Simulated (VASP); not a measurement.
Set up this calculation in VASP 6.6.1, as the native input.

| Property | Result |
| --- | --- |
| Task | relaxation of cell and atoms |
| Functional | PBE |
| Potentials or basis | VASP PAW PBE potentials, release 64 (Sm_3, F), 4f in core |
| Cutoff | 600 eV |
| k mesh | 18 × 18 × 14 |
| Occupations | gaussian, width 0.1 eV |
| Spin | no spin polarisation |
| Dipole correction | no |
| Mended | yes |
| Further INCAR settings | ALGO = Normal; EDIFF = 1e-07; IBRION = 2; EDIFFG = -0.01; NSW = 100; ISIF = 3 |

The structure of SmF lies in POSCAR:

```
SmF
1.0
    3.3717909272      0.0000000000      0.0000000000
   -1.6858954636      2.9200565992      0.0000000000
    0.0000000000      0.0000000000      3.8818693063
Sm F
1 1
Direct
    0.6666666667      0.3333333333      0.5000000000
    0.0000000000      0.0000000000      0.0000000000
```

The cell was built from a structure type or drawn by symmetry, and may not be a known phase.

One way to write it, as run:

INCAR

```
  PREC = Accurate
  ENCUT = 600
  EDIFF = 1E-7
  ISMEAR = 0
  SIGMA = 0.1
  LREAL = False
  LASPH = True
  NELM = 200
  ALGO = Normal
  ISIF = 3
  LWAVE = False
  LCHARG = False
  GGA = PE
  IBRION = 2
  NSW = 100
  EDIFFG = -0.01
  GGA_COMPAT = False
  NELMIN = 4
  LMAXMIX = 6
```

KPOINTS

```
Automatic mesh
0
Gamma
  18 18 14
```

Potentials or basis: VASP PAW PBE potentials, release 64 (Sm_3, F), 4f in core.

Command:

```bash
$ cat potpaw_PBE.64/Sm_3/POTCAR potpaw_PBE.64/F/POTCAR > POTCAR
$ mpirun -np 1 vasp_std > vasp.out
```

It gave:

```
Relaxed volume                        : 18.93 Å³/atom
Relaxed cell                          : a = 3.377 Å, b = 3.377 Å, c = 3.833 Å, α = 90.00°, β = 90.00°, γ = 120.00°
Space group after relaxing (to 0.1 Å) : P-6m2 (No. 187)
Energy gained by relaxing             : 0.8 meV/atom
Ionic steps                           : 5
Pressure after relaxing               : 0.0 GPa
Band gap on the k mesh                : zero (bands 9 and 10 overlap by 1.87 eV)
```

Caveat: spin-orbit coupling is left out, which moves the levels of the heavy elements; the 4f electrons are frozen in the core, so they carry no moment and show no levels; the run has no spin polarisation.

Wall time 8.3 min on 1 thread of AMD EPYC 7R43 64-Core Processor (Zen 3) (shared host), peak memory 0.3 GiB.
